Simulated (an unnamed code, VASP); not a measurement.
**In2TeBr4 in VASP and in the unnamed code**

```
In Te Br
1.0
     0.00000    7.59035    4.24823
     4.32651    0.00000    4.24823
     4.32651    7.59035    0.00000
In Te Br
2 1 4
Direct
  0.50000 0.00000 0.00000
  0.00000 0.50000 0.50000
  0.50000 0.50000 0.50000
  0.40141 0.59859 0.85683
  0.14317 0.85683 0.59859
  0.59859 0.40141 0.14317
  0.85683 0.14317 0.40141
```

Alike in both runs: functional PBE; k mesh 2 × 2 × 2; occupations gaussian, width 0.15 eV; no spin polarisation.

The unnamed code relaxed the structure, and its values are those at the end. VASP's run is a single point on that final structure, the one shown.

|  | VASP | unnamed code |
| --- | --- | --- |
| version | VASP 6.6.1 | unnamed code |
| potentials or method | VASP PAW PBE potentials, release 64 (In_d, Te, Br) | scalar-relativistic, plane waves, PAW |
| plane-wave cutoff (eV) | 500 | 420 |
| valence electrons in the cell | 60 | 70 |

The unnamed code gave:

| Quantity | Value |
| --- | --- |
| gap on the k mesh at the Fermi level (eV) | 0.67 |
| least direct gap on the mesh (eV) | 1.10 |
| pressure (GPa) | -0.1 |
| rms of the force components (eV/Å) | 0.031 |

Problem. Which values does VASP return?

Solution. gap on the k mesh at the Fermi level (eV): 0.67; least direct gap on the mesh (eV): 1.10; pressure (GPa): -0.1; rms of the force components (eV/Å): 0.027.

With one functional, cell and mesh, what is left measures potentials, basis and numerics. VASP's potentials hold 60 valence electrons a cell and the unnamed code's 70, so a difference there can come from the potentials and not from the codes.

The k mesh is coarse, so the values compare programs but aren't converged. Neither program's run includes spin-orbit coupling.

How long it took:

- unnamed code: 219 s of wall time on 1 thread of an AMD EPYC (Zen 3), started by `dft run input.yaml --threads 1 --pin off --max-ram 2560MiB --backend cpu --events-out ev --progress --plain --runs-dir out`.

Each run was timed once on a host shared with other jobs, which can slow it. The unnamed code's time covers its whole relaxation, of 16 steps. The unnamed code was a development build.
